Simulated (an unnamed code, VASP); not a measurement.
**Bi: VASP beside the unnamed code**

```xyz
1
Lattice="0.0000 2.5810 2.5810 2.5810 0.0000 2.5810 2.5810 2.5810 0.0000" Properties=species:S:1:pos:R:3 pbc="T T T"
Bi    0.0000    0.0000    0.0000
```

Alike in both runs: task single point; functional PBE; k mesh 14 × 14 × 14; occupations gaussian, width 0.05 eV; no spin polarisation.

|  | VASP | unnamed code |
| --- | --- | --- |
| version | VASP 6.6.1 | unnamed code |
| potentials or method | VASP PAW PBE potentials, release 64 (Bi_d) | scalar-relativistic, plane waves, PAW |
| plane-wave cutoff (eV) | 500 | 600 |
| valence electrons in the cell | 15 | 15 |

|  | VASP | unnamed code | unnamed code less VASP |
| --- | --- | --- | --- |
| gap on the k mesh at the Fermi level (eV) | none | none | - |
| pressure (GPa) | -3.3 | -3.2 | +0.06 |

A gap of «none» marks a metal or a gap that the smearing closes.

Neither program's run includes spin-orbit coupling.
